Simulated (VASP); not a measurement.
Input of a VASP 6.6.1 run:

INCAR

```
ALGO     = Normal         # electronic algorithm
DIPOL    = 0.5 0.5 0.318
EDIFF    = 1E-6           # SCF threshold, eV
ENCUT    = 520            # plane-wave cutoff, eV
GGA      = PE             # functional
IDIPOL   = 3            
ISIF     = 2              # what is computed and relaxed
ISMEAR   = 0              # smearing method
LASPH    = T              # aspherical terms in the spheres
LCHARG   = F              # write CHGCAR
LDIPOL   = T            
LREAL    = F              # projectors in reciprocal space
LWAVE    = F              # write WAVECAR
NBANDS   = 47             # bands
NELM     = 80             # most SCF steps
PREC     = Accurate       # precision mode
SIGMA    = 0.1            # smearing width, eV
```

Contents of KPOINTS:

```
k-points
0
Gamma
  6 6 1
```

POSCAR

```
Ti3H
1.0
    4.6037402166      0.0000000000      0.0000000000
   -2.3018701083      3.9869559800      0.0000000000
    0.0000000000      0.0000000000     22.4968207969
Ti H
6 2
Direct
    0.6666666667      0.3333333333      0.1778029010
    0.3333333333      0.6666666667      0.2195747826
    0.0000000000      0.0000000000      0.2613466643
    0.6666666667      0.3333333333      0.2980472831
    0.3333333333      0.6666666667      0.3304570154
    0.0000000000      0.0000000000      0.3776898467
    0.2863049736      0.7136950264      0.4403653692
    0.3803616930      0.6196383070      0.4403653692
```

Potentials or basis: VASP PAW PBE potentials, release 64 (Ti_sv, H).

Launch:

```console
$ cat potpaw_PBE.64/Ti_sv/POTCAR potpaw_PBE.64/H/POTCAR > POTCAR
$ mpirun -np 1 vasp_std > vasp.out
```

Problem. What does it give for the band gap on the k mesh?

Solution. Zero (bands 37 and 38 overlap by 0.26 eV).

Problem. Estimate the largest force.

Solution. 1.380 eV/Å.

Forces on the atoms (eV/Å):
```
Ti   0.007 -0.004  0.074
Ti  -0.011  0.006  0.329
Ti  -0.012  0.007 -0.326
Ti  -0.001  0.001 -0.038
Ti  -0.012  0.007  0.751
Ti  -0.061  0.035 -0.558
H   -1.100  0.635 -0.103
H    1.190 -0.687 -0.130
```

The PBE single point behind this (8 atoms in its input) took 6.3 min of wall time on one MPI rank of Intel Xeon 6975P-C (Granite Rapids). The host was shared with other jobs.
